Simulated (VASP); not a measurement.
# SiB in VASP: further runs, part 2 of 2

VASP 6.6.1. Earlier steps stand in the parts before.

## (4) Single point, PBE

Input file INCAR:

```
SYSTEM = SiB
PREC = Accurate ; ENCUT = 500
EDIFF = 1E-6 ; ISMEAR = 0
SIGMA = 0.2 ; LREAL = .False.
LASPH = .True. ; NELM = 120
ALGO = Normal ; ISIF = 2
LWAVE = .False. ; LCHARG = .True.
GGA = PE ; LELF = .True.
LVHAR = .True. ; NBANDS = 10
GGA_COMPAT = .False.
```

Input file KPOINTS:

```
Automatic mesh
0
Gamma
  6 6 6
  0 0 0
```

Input file POSCAR:

```
SiB
1.0
    1.5292570889      0.8829169940      2.4895910995
   -1.5292570889      0.8829169940      2.4895910995
    0.0000000000     -1.7658339818      2.4895911017
Si B
1 1
Direct
    0.0000000000      0.0000000000      0.0000000000
    0.5000000000      0.5000000000      0.5000000000
```

Potentials or basis: VASP PAW PBE potentials, release 64 (Si, B).

Launch:

```sh
$ cat potpaw_PBE.64/Si/POTCAR potpaw_PBE.64/B/POTCAR > POTCAR
$ mpirun -np 1 vasp_std > vasp.out
```

OUTCAR:

```text
SYSTEM = SiB
   PREC = Accurate
   ENCUT = 500
   EDIFF = 1E-6
   ISMEAR = 0
   LREAL = .False.
   LASPH = .True.
   NELM = 120
   ISIF = 2
   GGA = PE

 ion  position               nearest neighbor table
   1  0.000  0.000  0.000-   2 2.16   2 2.16   2 2.16   2 2.16   2 2.16   2 2.16
   2  0.500  0.500  0.500-   1 2.16   1 2.16   1 2.16   1 2.16   1 2.16   1 2.16

  LATTYP: Found a trigonal (rhomboedric) cell.
 ALAT       =     3.0522505639
 COS(alpha) =     0.4979457647

  Lattice vectors:

 A1 = (   1.5292570889,   0.8829169940,   2.4895910995)
 A2 = (  -1.5292570889,   0.8829169940,   2.4895910995)
 A3 = (   0.0000000000,  -1.7658339818,   2.4895911017)

Analysis of symmetry for initial positions (statically):
=====================================================================
 Subroutine PRICEL returns:
 Original cell was already a primitive cell.

 Routine SETGRP: Setting up the symmetry group for a
 trigonal (rhombohedral) supercell.

 Subroutine GETGRP returns: Found 12 space group operations
 (whereof 12 operations were pure point group operations)
 out of a pool of 12 trial point group operations.

The static configuration has the point symmetry D_3d.

Analysis of symmetry for dynamics (positions and initial velocities):
=====================================================================
 Subroutine PRICEL returns:
 Original cell was already a primitive cell.

 Routine SETGRP: Setting up the symmetry group for a
 trigonal (rhombohedral) supercell.

 Subroutine GETGRP returns: Found 12 space group operations
 (whereof 12 operations were pure point group operations)
 out of a pool of 12 trial point group operations.

The dynamic configuration has the point symmetry D_3d.

 Subroutine INISYM returns: Found 12 space group operations
 (whereof 12 operations are pure point group operations),
 and found     1 'primitive' translations

----------------------------------------------------------------------------------------

                                     Primitive cell

[... 117 lines left out ...]
   AEXX    =    0.0000 exact exchange contribution
   IVDW    =     0    specifies the selected vdW correction
   LEPSILON=     F    determine dielectric tensor
   LRPA    =     F    only Hartree local field effects (RPA)
 non-spin polarized calculation
 Gauss-broadening in eV      SIGMA  =   0.20
  energy-cutoff  :      500.00
  volume of cell :       20.17
 maximum number of plane-waves:       531
 NGX is ok and might be reduce to    24

 number of electron       7.0000000 magnetization

 Free energy of the ion-electron system (eV)
  ---------------------------------------------------
  ext. energy  EPLUGINS =         0.00000000
  ---------------------------------------------------
  free energy    TOTEN  =       -10.99569428 eV

  energy without entropy =      -10.98269777  energy(sigma->0) =      -10.98919603

 E-fermi :   9.4960     XC(G=0): -11.7307

 val. band max:        9.4925574730   @ k =   0.1667   0.1667   0.0000
 cond. band min:       9.6404725830   @ k =   0.3333   0.3333   0.1667
 fundamental gap:      0.1479151100
 Fermi energy:         9.4959869214

 k-point     1 :       0.0000    0.0000    0.0000
  band No.  band energies     occupation
      1      -5.6589      2.00000
      2      11.1844      0.00000
      3      11.1844      0.00000
      4      11.2517      0.00000
      5      17.9578      0.00000
      6      17.9578      0.00000
      7      18.0351      0.00000
      8      19.6555      0.00000
      9      20.8720      0.00000
     10      20.8814      0.00000
[... 287 lines left out ...]
 k-point    24 :      -0.3333    0.5000    0.1667
  band No.  band energies     occupation
      1       2.0501      2.00000
      2       2.4114      2.00000
      3       4.2066      2.00000
      4       4.6240      2.00000
      5      12.8918      0.00000
      6      16.1731      0.00000
      7      19.0851      0.00000
      8      22.8705      0.00000
      9      24.6610      0.00000
     10      26.2005      0.00000

 [... further k-points ...]

------------------------ aborting loop because EDIFF is reached ----------------------------------------

  FORCE on cell =-STRESS in cart. coord.  units (eV):
  Direction    XX          YY          ZZ          XY          YZ          ZX
  --------------------------------------------------------------------------------------
  -------------------------------------------------------------------------------------
  Total       -0.0210442     -0.0210442      0.0339549      0.0000000      0.0000000      0.0000000
  in kB       -1.6717209     -1.6717209      2.6973261      0.0000000      0.0000000      0.0000000
  external PRESSURE =      -0.2153719 kB  Pullay stress =       0.0000000 kB

 VOLUME and BASIS-vectors are now :
 -----------------------------------------------------------------------------
  energy-cutoff  :      500.00
  volume of cell :       20.17
      direct lattice vectors                 reciprocal lattice vectors
     1.529257089  0.882916994  2.489591100     0.326956143  0.188768217  0.133890796
    -1.529257089  0.882916994  2.489591100    -0.326956143  0.188768217  0.133890796
     0.000000000 -1.765833982  2.489591102     0.000000000 -0.377536435  0.133890796

 POSITION                                       TOTAL-FORCE (eV/Angst)
 -----------------------------------------------------------------------------------
      0.00000      0.00000      0.00000         0.000000     -0.000000      0.000000
      0.00000      0.00000      3.73439        -0.000000      0.000000     -0.000000
 -----------------------------------------------------------------------------------
    total drift:                               -0.000000      0.000000     -0.000000

  FREE ENERGIE OF THE ION-ELECTRON SYSTEM (eV)
  ---------------------------------------------------
  free  energy   TOTEN  =       -10.9956942806 eV

  energy  without entropy=      -10.9826977736  energy(sigma->0) =      -10.98919603
```

OSZICAR:

```text
N       E                     dE             d eps       ncg     rms          rms(c)
DAV:   1     0.199689317841E+01    0.19969E+01   -0.29571E+03   640   0.517E+02
DAV:   2    -0.110957825007E+02   -0.13093E+02   -0.12328E+02   818   0.879E+01
DAV:   3    -0.113805541073E+02   -0.28477E+00   -0.28351E+00   838   0.104E+01
DAV:   4    -0.113814199769E+02   -0.86587E-03   -0.86581E-03   858   0.586E-01
DAV:   5    -0.113814207535E+02   -0.77655E-06   -0.77618E-06   778   0.167E-02    0.503E+00
DAV:   6    -0.110263170271E+02    0.35510E+00   -0.81502E-01   706   0.401E+00    0.251E+00
DAV:   7    -0.109956119756E+02    0.30705E-01   -0.16340E-01   812   0.190E+00    0.713E-01
DAV:   8    -0.109955887365E+02    0.23239E-04   -0.14762E-03   744   0.340E-01    0.155E-01
DAV:   9    -0.109956931785E+02   -0.10444E-03   -0.13068E-04   780   0.103E-01    0.603E-02
DAV:  10    -0.109956944252E+02   -0.12468E-05   -0.25544E-06   868   0.116E-02    0.123E-02
DAV:  11    -0.109956942806E+02    0.14460E-06   -0.23929E-07   414   0.305E-03
   1 F= -.10995694E+02 E0= -.10989196E+02  d E =-.129965E-01
```

stdout:

```text
POSCAR found type information on POSCAR SiB
 POSCAR found :  2 types and       2 ions
 scaLAPACK will be used
 LDA part: xc-table for (Slater+PW92), standard interpolation
 POSCAR, INCAR and KPOINTS ok, starting setup
 FFT: planning ... GRIDC
 FFT: planning ... GRID_SOFT
 FFT: planning ... GRID
 WAVECAR not read
 entering main loop
```

Wall time 8.5 s (1 thread of Intel Xeon 8259CL, shared host); peak memory 0.13 GiB.

Results:

```yaml
Free_energy: -10.9957 eV
Pressure: 0.0 GPa
Band_gap_on_the_k_mesh: zero (an odd number of electrons rules out a gap without spin polarisation)
```

Stress tensor (GPa, compression positive):
```
-0.17  0.00  0.00
 0.00 -0.17  0.00
 0.00  0.00  0.27
```

Caveat: the k points lie up to 0.42 Å⁻¹ apart, too coarse for converged energies and pressures of a metal; an odd number of electrons without spin polarisation forces a metal; a magnetic or distorted state may lie lower.

## (5) Single point, PBE

Input file INCAR:

```
PREC = Accurate
ENCUT = 500
EDIFF = 1E-6
ISMEAR = 0
SIGMA = 0.2
LREAL = F
LASPH = T
NELM = 120
ALGO = Normal
ISIF = 2
LWAVE = F
LCHARG = F
GGA = PE
NBANDS = 10
GGA_COMPAT = F
```

Input file KPOINTS:

```
Automatic mesh
0
Gamma
  8 8 8
```

Input file POSCAR:

```
SiB
1.0
   -1.5269674945      1.5269674945      2.1594672222
    1.5269674945     -1.5269674945      2.1594672222
    1.5269674945      1.5269674945     -2.1594672222
Si B
1 1
Direct
    0.3663339032      0.3663339032      0.0000000000
    0.8663348368      0.8663348368      0.0000000000
```

Launch:

```sh
$ cat potpaw_PBE.64/Si/POTCAR potpaw_PBE.64/B/POTCAR > POTCAR
$ mpirun -np 1 vasp_std > vasp.out
```

Run time: 8.4 s. Hardware: 1 thread of Intel Xeon 8259CL, shared host; peak memory 0.13 GiB.

The run converged. Its results:

* Free energy: -11.0053 eV
* Pressure: 0.0 GPa
* Band gap on the k mesh: zero (an odd number of electrons rules out a gap without spin polarisation)

Levels at points of the mesh, in eV from the Fermi level:
```tsv
k point	band 2	band 3	band 4	band 5	band 6	band 7
(0.00, 0.00, 0.00)	1.87	1.87	1.87	8.65	8.65	8.65
(0.50, 0.00, 0.00)	-9.49	1.21	1.21	4.44	4.44	8.13
(0.50, 0.50, 0.00)	-7.71	-2.58	-2.58	-0.12	3.07	14.83
```

Caveat: an odd number of electrons without spin polarisation forces a metal; a magnetic or distorted state may lie lower.

## (6) Summary

```tsv
cell	k mesh	gap on the mesh (eV)	pressure (GPa)
a = 3.053 Å, angles 60.0°, 2 atoms	7 × 7 × 7	none	-0.2
a = 3.049 Å, angles 60.0°, 2 atoms	7 × 7 × 7	none	0.5
a = 3.052 Å, angles 60.1°, 2 atoms	6 × 6 × 6	none	0.0
a = 3.054 Å, angles 120.0, 120.0, 90.0°, 2 atoms	8 × 8 × 8	none	0.0
```

Alike in all rows: task single point; level PBE; potentials or basis VASP PAW PBE potentials, release 64 (Si, B); no spin polarisation; cutoff (eV) 500; smearing gaussian 0.2 eV.

Caveats: some runs use coarse meshes; an odd number of electrons without spin polarisation forces a metal; a magnetic or distorted state may lie lower.

Absolute energies hang on the potentials; compare differences alone.

The gap in the log of VASP goes by the Fermi energy; the results here count the filled bands.